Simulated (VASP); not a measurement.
Here is a VASP 6.6.1 calculation.

File INCAR:

```
ALGO = Normal
EDIFF = 1E-6
EDIFFG = -0.01
ENCUT = 600
GGA = PE
IBRION = 2
ISIF = 4
ISMEAR = 0
LASPH = True
LCHARG = False
LREAL = False
LWAVE = False
NELM = 80
NSW = 50
PREC = Accurate
SIGMA = 0.1
```

KPOINTS

```
k-points
0
Gamma
  16 16 10
```

POSCAR

```
NiO
1.0
    2.8582502775      0.0000000000      0.0000000000
    0.0000000000      2.8582502775      0.0000000000
    0.0000000000      0.0000000000      5.0593398992
Ni O
2 2
Direct
    0.0000000000      0.5000000000      0.5000000000
    0.5000000000      0.0000000000      0.0000000000
    0.0000000000      0.0000000000      0.2500000000
    0.0000000000      0.0000000000      0.7500000000
```

Potentials or basis: VASP PAW PBE potentials, release 64 (Ni, O).

Command:

```bash
$ cat potpaw_PBE.64/Ni/POTCAR potpaw_PBE.64/O/POTCAR > POTCAR
$ mpirun -np 1 vasp_std > vasp.out
```

**Question.** Predict the band gap on the k mesh.

**Answer.** Zero (bands 16 and 17 overlap by 0.35 eV).

The path:
| step | energy change (eV) | largest force (eV/Å) | pressure (GPa) | volume (Å³) |
| --- | --- | --- | --- | --- |
| 1 | 0.0000 | 0.0000 | -5.04 | 41.33 |
| 2 | -0.0008 | 0.0000 | -4.85 | 41.33 |
| 3 | -0.0010 | 0.0000 | -4.75 | 41.33 |

Caveat: the run has no spin polarisation; semilocal functionals often make such compounds metallic where correlation or magnetic order opens a gap, which also shifts bond lengths. With open d or f shells a metallic result of PBE can be an artefact of self-interaction; +U or a hybrid may open a gap.

Time and hardware: the PBE cell relaxation behind this (4 atoms in its input) took 3.3 min (wall time) on one MPI rank of Intel Xeon Platinum 8559C (Emerald Rapids). The host was shared with other jobs, which can slow a run.
